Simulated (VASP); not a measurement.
# CoH4 (P-43m) in VASP: notebook

Runs on CoH4. Level: PBE. Tasks: single point, relaxation of cell and atoms.

Everything below comes from runs of VASP 6.6.1. Logs are shortened: lines on timing, memory, paths and dates and some standing lists are left out, and cuts for length are marked.

**1. The cell of the first run**

Symmetry: P-43m, No. 215, cubic system. The conventional cell has a = 2.973 Å, b = 2.973 Å, c = 2.973 Å, α = 90.00°, β = 90.00°, γ = 90.00°. Co (site symmetry -43m) has 4 H at 1.49 Å within 2.0 Å. H (site symmetry 3m) has 1 Co at 1.49 Å and 3 H at 1.76 Å within 2.0 Å.

The cell was generated, and may not be a known phase.

**2. Single point, PBE**

File INCAR:

```
SYSTEM = CoH4
ALGO = Normal
EDIFF = 1E-7
ENCUT = 520
GGA = PE
ISIF = 2
ISMEAR = 0
LASPH = .TRUE.
LCHARG = .FALSE.
LREAL = .FALSE.
LWAVE = .FALSE.
NBANDS = 14
NELM = 80
PREC = Accurate
SIGMA = 0.1
```

File KPOINTS:

```
k-points
0
G
  12 12 12
  0 0 0
```

File POSCAR:

```
CoH4
1.0
    2.9730826251      0.0000000000      0.0000000000
    0.0000000000      2.9730826251      0.0000000000
    0.0000000000      0.0000000000      2.9730826251
Co H
1 4
Direct
    0.0000000000      0.0000000000      0.0000000000
    0.2902858080      0.7097141920      0.7097141920
    0.7097141920      0.2902858080      0.7097141920
    0.7097141920      0.7097141920      0.2902858080
    0.2902858080      0.2902858080      0.2902858080
```

Potentials or basis: VASP PAW PBE potentials, release 64 (Co, H).

On the command line:

```console
$ cat potpaw_PBE.64/Co/POTCAR potpaw_PBE.64/H/POTCAR > POTCAR
$ mpirun -np 1 vasp_std > vasp.out
```

OUTCAR:

```text
SYSTEM = CoH4
   EDIFF = 1E-7
   ENCUT = 520
   GGA = PE
   ISIF = 2
   ISMEAR = 0
   LASPH = .TRUE.
   LREAL = .FALSE.
   NELM = 80
   PREC = Accurate

 ion  position               nearest neighbor table
   1  0.000  0.000  0.000-   2 1.49   3 1.49   4 1.49   5 1.49
   2  0.290  0.710  0.710-   1 1.49
   3  0.710  0.290  0.710-   1 1.49
   4  0.710  0.710  0.290-   1 1.49
   5  0.290  0.290  0.290-   1 1.49

  LATTYP: Found a simple cubic cell.
 ALAT       =     2.9730826251

  Lattice vectors:

 A1 = (   2.9730826251,   0.0000000000,   0.0000000000)
 A2 = (   0.0000000000,   2.9730826251,   0.0000000000)
 A3 = (   0.0000000000,   0.0000000000,   2.9730826251)

Analysis of symmetry for initial positions (statically):
=====================================================================
 Subroutine PRICEL returns:
 Original cell was already a primitive cell.

 Routine SETGRP: Setting up the symmetry group for a
 simple cubic supercell.

 Subroutine GETGRP returns: Found 24 space group operations
 (whereof 24 operations were pure point group operations)
 out of a pool of 48 trial point group operations.

The static configuration has the point symmetry T_d .

Analysis of symmetry for dynamics (positions and initial velocities):
=====================================================================
 Subroutine PRICEL returns:
 Original cell was already a primitive cell.

 Routine SETGRP: Setting up the symmetry group for a
 simple cubic supercell.

 Subroutine GETGRP returns: Found 24 space group operations
 (whereof 24 operations were pure point group operations)
 out of a pool of 48 trial point group operations.

The dynamic configuration has the point symmetry T_d .

 Subroutine INISYM returns: Found 24 space group operations
 (whereof 24 operations are pure point group operations),
 and found     1 'primitive' translations

----------------------------------------------------------------------------------------

                                     Primitive cell

  volume of cell :      26.2797

  direct lattice vectors                    reciprocal lattice vectors
     2.973082625  0.000000000  0.000000000     0.336351231  0.000000000  0.000000000
     0.000000000  2.973082625  0.000000000     0.000000000  0.336351231  0.000000000
     0.000000000  0.000000000  2.973082625     0.000000000  0.000000000  0.336351231

  length of vectors
     2.973082625  2.973082625  2.973082625     0.336351231  0.336351231  0.336351231

  position of ions in fractional coordinates (direct lattice)
     0.000000000  0.000000000  0.000000000
     0.290285808  0.709714192  0.709714192
     0.709714192  0.290285808  0.709714192
     0.709714192  0.709714192  0.290285808
     0.290285808  0.290285808  0.290285808

  ion indices of the primitive-cell ions
   primitive index   ion index
                 1           1
                 2           2
                 3           3
                 4           4
                 5           5

----------------------------------------------------------------------------------------

 KPOINTS: k-points

Automatic generation of k-mesh.
 Grid dimensions read from file:
 generate k-points for:   12   12   12

 Generating k-lattice:

  Cartesian coordinates                     Fractional coordinates (reciprocal lattice)
     0.028029269  0.000000000  0.000000000     0.083333333  0.000000000  0.000000000
     0.000000000  0.028029269  0.000000000     0.000000000  0.083333333  0.000000000
     0.000000000  0.000000000  0.028029269     0.000000000  0.000000000  0.083333333

  Length of vectors
     0.028029269  0.028029269  0.028029269

  Shift w.r.t. Gamma in fractional coordinates (k-lattice)
     0.000000000  0.000000000  0.000000000

 Subroutine IBZKPT returns following result:
 ===========================================

 Found     84 irreducible k-points:

 Following reciprocal coordinates:
            Coordinates               Weight
  0.000000  0.000000  0.000000      1.000000
  0.083333  0.000000  0.000000      6.000000
  0.166667  0.000000  0.000000      6.000000
  0.250000  0.000000  0.000000      6.000000
  0.333333  0.000000  0.000000      6.000000
  0.416667  0.000000  0.000000      6.000000
[... 16 lines left out ...]
  0.333333  0.333333  0.000000     12.000000
  0.416667  0.333333  0.000000     24.000000
 [... further k-points ...]
   k-points           NKPTS =     84   k-points in BZ     NKDIM =     84   number of bands    NBANDS=     14
   number of dos      NEDOS =    301   number of ions     NIONS =      5
   total plane-waves  NPLWV =  13824
   dimension x,y,z NGX =    24 NGY =   24 NGZ =   24
   dimension x,y,z NGXF=    48 NGYF=   48 NGZF=   48
   ions per type =               1   4
   NGX,Y,Z   is equivalent  to a cutoff of  13.42, 13.42, 13.42 a.u.
   NGXF,Y,Z  is equivalent  to a cutoff of  26.84, 26.84, 26.84 a.u.
 SYSTEM =  CoH4
   PREC   = accura    normal or accurate (medium, high low for compatibility)
   ISTART =      0    job   : 0-new  1-cont  2-samecut
   ICHARG =      2    charge: 1-file 2-atom 10-const
   ISPIN  =      1    spin polarized calculation?
   LNONCOLLINEAR =      F non collinear calculations
   LSORBIT =      F    spin-orbit coupling
   LASPH  =      T    aspherical Exc in radial PAW
   ENCUT  =  520.0 eV  38.22 Ry    6.18 a.u.   5.53  5.53  5.53*2*pi/ulx,y,z
   NELM   =     80;   NELMIN=  2; NELMDL= -5     # of ELM steps
   EDIFF  = 0.1E-06   stopping-criterion for ELM
   LREAL  =      F    real-space projection
   EDIFFG = 0.1E-05   stopping-criterion for IOM
   NSW    =      0    number of steps for IOM
   IBRION =     -1    ionic relax: 0-MD 1-quasi-New 2-CG
   NFREE  =      0    steps in history (QN), initial steepest desc. (CG)
   ISIF   =      2    stress and relaxation
   ISYM   =      2    0-nonsym 1-usesym 2-fastsym
   POTIM  = 0.5000    time-step for ionic-motion
   TEBEG  =    0.0;   TEEND  =   0.0 temperature during run
   PSTRESS=    0.0 pullay stress
   NELECT =      13.0000    total number of electrons
   NUPDOWN=      -1.0000    fix difference up-down
   EMIN   =  10.00;   EMAX   =-10.00  energy-range for DOS
   EFERMI =   0.00;   METHOD = LEGACY
   ISMEAR =     0;   SIGMA  =   0.10  broadening in eV -4-tet -1-fermi 0-gaus
   EFERMI_NEDOS =   21; number of points for ismear=-14 and -15
   IALGO  =     38    algorithm
   IMIX   =      4    mixing-type and parameters
     AMIX     =   0.40;   BMIX     =  1.00
     AMIX_MAG =   1.60;   BMIX_MAG =  1.00
  volume/ion in A,a.u.               =       5.26        35.47
  Fermi-wavevector in a.u.,A,eV,Ry     =   1.294739  2.446702 22.808122  1.676350
  Thomas-Fermi vector in A             =   2.426303
   LORBIT       =      0    0 simple, 1 ext, 2 COOP (PROOUT), +10 PAW based schemes
   GGA     = PE    functional components
   LHFCALC =     F    Hartree Fock is set to
   AEXX    =    0.0000 exact exchange contribution
   IVDW    =     0    specifies the selected vdW correction
   LEPSILON=     F    determine dielectric tensor
   LRPA    =     F    only Hartree local field effects (RPA)
 non-spin polarized calculation
 Gauss-broadening in eV      SIGMA  =   0.10
  energy-cutoff  :      520.00
  volume of cell :       26.28
 maximum number of plane-waves:       739
 NGX is ok and might be reduce to    24

 number of electron      12.9999991 magnetization

 Free energy of the ion-electron system (eV)
  ---------------------------------------------------
  ext. energy  EPLUGINS =         0.00000000
  ---------------------------------------------------
  free energy    TOTEN  =       -17.38724899 eV

  energy without entropy =      -17.38050248  energy(sigma->0) =      -17.38387573

 E-fermi :   4.3795     XC(G=0): -11.2335

 val. band max:        4.3555651947   @ k =   0.4167   0.3333   0.1667
 cond. band min:       4.4065215803   @ k =   0.3333   0.1667   0.0833
 fundamental gap:      0.0509563856
 Fermi energy:         4.3795370251

 k-point     1 :       0.0000    0.0000    0.0000
  band No.  band energies     occupation
      1      -7.1708      2.00000
      2       1.9590      2.00000
      3       1.9590      2.00000
      4       2.2272      2.00000
      5       2.2272      2.00000
      6       2.2272      2.00000
      7       6.9425      0.00000
      8       6.9425      0.00000
      9       6.9425      0.00000
     10      14.3435      0.00000
     11      15.7947      0.00000
     12      15.7947      0.00000
     13      25.9489      0.00000
     14      25.9489      0.00000

 k-point     2 :       0.0833    0.0000    0.0000
  band No.  band energies     occupation
      1      -7.0571      2.00000
      2       1.7575      2.00000
      3       1.9764      2.00000
      4       2.1630      2.00000
      5       2.1630      2.00000
      6       2.3706      2.00000
      7       6.4678      0.00000
      8       7.0821      0.00000
      9       7.0821      0.00000
     10      14.6224      0.00000
     11      15.8438      0.00000
     12      16.2522      0.00000
     13      24.7061      0.00000
     14      24.7061      0.00000
[... 343 lines left out ...]
      1      -3.9043      2.00000
      2      -0.1910      2.00000
      3       0.4160      2.00000
      4       1.4975      2.00000
      5       2.7895      2.00000
      6       2.9821      2.00000
      7       4.6222      0.00060
      8       5.2643      0.00000
      9       7.8761      0.00000
     10      14.9449      0.00000
     11      17.1714      0.00000
     12      17.6149      0.00000
     13      18.8621      0.00000
     14      22.3041      0.00000

 k-point    24 :       0.4167    0.3333    0.0000
  band No.  band energies     occupation
      1      -3.2324      2.00000
      2      -0.6887      2.00000
      3       0.4472      2.00000
      4       1.4022      2.00000
      5       2.8426      2.00000
      6       3.1629      2.00000
      7       4.1699      1.99697
      8       5.5711      0.00000
      9       7.1534      0.00000
     10      15.0284      0.00000
     11      16.6954      0.00000
     12      18.2044      0.00000
     13      19.0618      0.00000
     14      21.6918      0.00000

 [... further k-points ...]

------------------------ aborting loop because EDIFF is reached ----------------------------------------

  FORCE on cell =-STRESS in cart. coord.  units (eV):
  Direction    XX          YY          ZZ          XY          YZ          ZX
  --------------------------------------------------------------------------------------
  -------------------------------------------------------------------------------------
  Total       -0.0410818     -0.0410818     -0.0410818      0.0000000     -0.0000000      0.0000000
  in kB       -2.5046067     -2.5046067     -2.5046067      0.0000000     -0.0000000      0.0000000
  external PRESSURE =      -2.5046067 kB  Pullay stress =       0.0000000 kB

 VOLUME and BASIS-vectors are now :
 -----------------------------------------------------------------------------
  energy-cutoff  :      520.00
  volume of cell :       26.28
      direct lattice vectors                 reciprocal lattice vectors
     2.973082625  0.000000000  0.000000000     0.336351231  0.000000000  0.000000000
     0.000000000  2.973082625  0.000000000     0.000000000  0.336351231  0.000000000
     0.000000000  0.000000000  2.973082625     0.000000000  0.000000000  0.336351231

 POSITION                                       TOTAL-FORCE (eV/Angst)
 -----------------------------------------------------------------------------------
      0.00000      0.00000      0.00000        -0.000000     -0.000000      0.000000
      0.86304      2.11004      2.11004         0.019067     -0.019067     -0.019067
      2.11004      0.86304      2.11004        -0.019067      0.019067     -0.019067
      2.11004      2.11004      0.86304        -0.019067     -0.019067      0.019067
      0.86304      0.86304      0.86304         0.019067      0.019067      0.019067
 -----------------------------------------------------------------------------------
    total drift:                                0.000000      0.000000     -0.000000

  FREE ENERGIE OF THE ION-ELECTRON SYSTEM (eV)
  ---------------------------------------------------
  free  energy   TOTEN  =       -17.3872489865 eV

  energy  without entropy=      -17.3805024792  energy(sigma->0) =      -17.38387573
```

Run time: 21 s. Hardware: 1 thread of Intel Xeon 8481C, shared host; peak memory 0.16 GiB.

Results:

| Item | Value |
| --- | --- |
| Free energy | -17.3872 eV |
| Pressure | -0.3 GPa |
| Largest force | 0.033 eV/Å |
| Band gap on the k mesh | zero (an odd number of electrons rules out a gap without spin polarisation) |

Forces in eV/Å, atoms in the order of the input:
```
Co   0.000  0.000  0.000
H    0.019 -0.019 -0.019
H   -0.019  0.019 -0.019
H   -0.019 -0.019  0.019
H    0.019  0.019  0.019
```

Caveat: an odd number of electrons without spin polarisation forces a metal; a magnetic or distorted state may lie lower; the run has no spin polarisation.

**3. Relaxation of cell and atoms, PBE**

File INCAR:

```
SYSTEM = CoH4
PREC = Accurate
ENCUT = 600
EDIFF = 1E-7
ISMEAR = 0
SIGMA = 0.1
LREAL = .False.
LASPH = .True.
NELM = 60
ALGO = Normal
ISIF = 3
LWAVE = .False.
LCHARG = .False.
GGA = PE
IBRION = 2
NSW = 100
EDIFFG = -0.01
```

File KPOINTS:

```
Automatic mesh
0
Gamma
  12 12 12
  0 0 0
```

File POSCAR:

```
CoH4
1.0
    2.9732802454      0.0000000000      0.0000000000
    0.0000000000      2.9732802454      0.0000000000
    0.0000000000      0.0000000000      2.9732802454
Co H
1 4
Direct
    0.0000000000      0.0000000000      0.0000000000
    0.2905082960      0.7094917040      0.7094917040
    0.7094917040      0.2905082960      0.7094917040
    0.7094917040      0.7094917040      0.2905082960
    0.2905082960      0.2905082960      0.2905082960
```

Potentials or basis: VASP PAW PBE potentials, release 64 (Co, H).

On the command line:

```console
$ cat potpaw_PBE.64/Co/POTCAR potpaw_PBE.64/H/POTCAR > POTCAR
$ mpirun -np 1 vasp_std > vasp.out
```

It took 36 s on 1 thread of Intel Xeon 8481C, shared host; peak memory 0.16 GiB.

Results (log left out):

```yaml
Free_energy: -17.3895 eV
Relaxed_volume: 5.23 Å³/atom
Relaxed_cell: a = 2.968 Å, b = 2.968 Å, c = 2.968 Å, α = 90.00°, β = 90.00°, γ = 90.00°
Space_group_after_relaxing_to_0.1_Å: P-43m (No. 215)
Energy_gained_by_relaxing: 0.1 meV/atom
Ionic_steps: 3
Pressure_after_relaxing: 0.0 GPa
Largest_force_after_relaxing: 0.007 eV/Å
Band_gap_on_the_k_mesh: zero (an odd number of electrons rules out a gap without spin polarisation)
```

Forces in eV/Å, atoms in the order of the input:
```
Co   0.000  0.000  0.000
H    0.004 -0.004 -0.004
H   -0.004  0.004 -0.004
H   -0.004 -0.004  0.004
H    0.004  0.004  0.004
```

The path:
| step | energy change (eV) | largest force (eV/Å) | pressure (GPa) | volume (Å³) |
| --- | --- | --- | --- | --- |
| 1 | 0.0000 | 0.0158 | -0.29 | 26.28 |
| 2 | -0.0001 | 0.0135 | -0.21 | 26.25 |
| 3 | -0.0003 | 0.0065 | 0.00 | 26.14 |

Final structure:
```
Co H
1.0
     2.96782    0.00000    0.00000
     0.00000    2.96782    0.00000
     0.00000    0.00000    2.96782
Co H
1 4
Cartesian
  0.0000 0.0000 0.0000
  0.8639 2.1039 2.1039
  2.1039 0.8639 2.1039
  2.1039 2.1039 0.8639
  0.8639 0.8639 0.8639
```

Levels at points of the mesh, in eV from the Fermi level:
```
           k point  band 4  band 5  band 6  band 7  band 8  band 9
(0.00, 0.00, 0.00)   -2.14   -2.14   -2.14    2.56    2.56    2.56
(0.50, 0.00, 0.00)   -2.92   -2.16   -1.11   -0.45    4.82    4.82
(0.50, 0.50, 0.00)   -3.44   -0.98   -0.98   -0.54    0.19    1.29
(0.50, 0.50, 0.50)   -2.63   -0.51   -0.51    1.54    1.54    1.54
```

Caveat: an odd number of electrons without spin polarisation forces a metal; a magnetic or distorted state may lie lower; the run has no spin polarisation. Spin polarisation is off, so any magnetic state and its effect on volume and gap are missing.

**4. Single point, PBE, collinear spin, ferromagnetic start**

File INCAR:

```
SYSTEM = CoH4
PREC = Accurate
ENCUT = 520
EDIFF = 1E-6
ISMEAR = 0
SIGMA = 0.1
LREAL = .False.
LASPH = .True.
NELM = 150
ALGO = Normal
ISIF = 2
LWAVE = .False.
LCHARG = .True.
ISPIN = 2
MAGMOM = 3 0 0 0 0
LORBIT = 11
LMAXMIX = 4
GGA = PE
LELF = .True.
LVHAR = .True.
NBANDS = 18
```

File KPOINTS:

```
regular mesh
0
Gamma
  6 6 6
  0 0 0
```

POSCAR is that of step 3.

On the command line:

```console
$ cat potpaw_PBE.64/Co/POTCAR potpaw_PBE.64/H/POTCAR > POTCAR
$ mpirun -np 1 vasp_std > vasp.out
```

Wall time 8.8 s (1 thread of Intel Xeon 8481C, shared host); peak memory 0.16 GiB.

Results (log left out):

```yaml
Free_energy: -17.3924 eV
Pressure: -0.3 GPa
Largest_force: 0.037 eV/Å
Net_moment: 0.00 μB per cell
Valence_electrons_inside_the_program's_atomic_spheres: Co 8.50; H 0.52
```

Forces in eV/Å, atoms in the order of the input:
```
Co   0.000  0.000  0.000
H    0.022 -0.022 -0.022
H   -0.022  0.022 -0.022
H   -0.022 -0.022  0.022
H    0.022  0.022  0.022
```

Levels at points of the mesh, in eV from the Fermi level:
Spin up:
| k point | band 3 | band 4 | band 5 | band 6 | band 7 | band 8 | band 9 | band 10 |
| --- | --- | --- | --- | --- | --- | --- | --- | --- |
| (0.00, 0.00, 0.00) | -2.42 | -2.15 | -2.15 | -2.15 | 2.57 | 2.57 | 2.57 | 9.96 |
| (0.50, 0.00, 0.00) | -2.91 | -2.91 | -2.16 | -1.11 | -0.46 | 4.81 | 4.81 | 11.55 |
| (0.50, 0.50, 0.00) | -4.32 | -3.43 | -0.97 | -0.97 | -0.55 | 0.17 | 1.31 | 10.72 |
| (0.50, 0.50, 0.50) | -4.82 | -2.56 | -0.52 | -0.52 | 1.54 | 1.54 | 1.54 | 6.17 |
Spin down:
| k point | band 2 | band 3 | band 4 | band 5 | band 6 | band 7 | band 8 | band 9 | band 10 | band 11 |
| --- | --- | --- | --- | --- | --- | --- | --- | --- | --- | --- |
| (0.00, 0.00, 0.00) | -2.42 | -2.42 | -2.15 | -2.15 | -2.15 | 2.57 | 2.57 | 2.57 | 9.96 | 11.42 |
| (0.50, 0.00, 0.00) | -7.03 | -2.91 | -2.91 | -2.16 | -1.12 | -0.46 | 4.81 | 4.81 | 11.55 | 12.72 |
| (0.50, 0.50, 0.00) | -4.32 | -4.32 | -3.43 | -0.97 | -0.97 | -0.55 | 0.17 | 1.31 | 10.72 | 14.16 |
| (0.50, 0.50, 0.50) | -4.82 | -4.82 | -2.56 | -0.52 | -0.52 | 1.54 | 1.54 | 1.54 | 6.17 | 6.17 |

Caveat: the moments typed at the start vanished in this run.

The gap in the log of VASP goes by the Fermi energy; the results here count the filled bands.